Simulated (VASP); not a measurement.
# SiF5: single point with PBE

SiF5:

```
CELL_PARAMETERS angstrom
4.54371 0.00000 0.00000
0.00000 4.54371 0.00000
0.00000 0.00000 5.56422
ATOMIC_POSITIONS crystal
Si 0.50000 0.50000 0.00000
F 0.00000 0.50000 0.50000
F 0.50000 0.00000 0.50000
F 0.00000 0.00000 0.50000
F 0.50000 0.50000 0.72169
F 0.50000 0.50000 0.27831
```

The cell was generated, and may not be a known phase.

```json
{"Program": "VASP 6.6.1", "Task": "single point", "Functional": "PBE", "Potentials or basis": "VASP PAW PBE potentials, release 64 (Si, F)", "Cutoff": "600 eV", "k mesh": "4 × 4 × 4", "Occupations": "gaussian, width 0.2 eV", "Spin": "no spin polarisation"}
```

The pressure is 0.3 GPa and the largest force is 0.397 eV/Å. The band gap on the k mesh is zero (an odd number of electrons rules out a gap without spin polarisation).

Forces on the atoms (eV/Å):
```
Si   0.000  0.000  0.000
F    0.000  0.000  0.000
F    0.000  0.000  0.000
F    0.000  0.000  0.000
F    0.000  0.000 -0.397
F    0.000  0.000  0.397
```

Stress tensor (GPa, compression positive):
```
-0.38  0.00  0.00
 0.00 -0.38  0.00
 0.00  0.00  1.76
```

Levels at points of the mesh, in eV from the Fermi level:
| k point | band 16 | band 17 | band 18 | band 19 | band 20 | band 21 | band 22 | band 23 |
| --- | --- | --- | --- | --- | --- | --- | --- | --- |
| (0.00, 0.00, 0.00) | -0.82 | -0.52 | -0.52 | -0.51 | 0.54 | 0.54 | 3.55 | 3.55 |
| (0.50, 0.00, 0.00) | -0.93 | -0.86 | -0.59 | -0.54 | -0.06 | 0.53 | 2.24 | 3.69 |
| (0.50, 0.50, 0.00) | -1.30 | -0.91 | -0.77 | -0.77 | -0.44 | 0.31 | 2.53 | 2.53 |
| (0.00, 0.00, 0.50) | -0.75 | -0.49 | -0.49 | 0.00 | 0.54 | 0.54 | 3.58 | 3.58 |
| (0.50, 0.00, 0.50) | -1.09 | -0.55 | -0.55 | -0.53 | 0.12 | 0.53 | 2.38 | 3.73 |
| (0.50, 0.50, 0.50) | -0.93 | -0.91 | -0.78 | -0.78 | -0.44 | 0.27 | 2.62 | 2.62 |

Run time: 51 s on 1 thread of Intel Xeon 8481C (shared host), peak memory 0.25 GiB.

Caveat: an odd number of electrons without spin polarisation forces a metal; a magnetic or distorted state may lie lower.
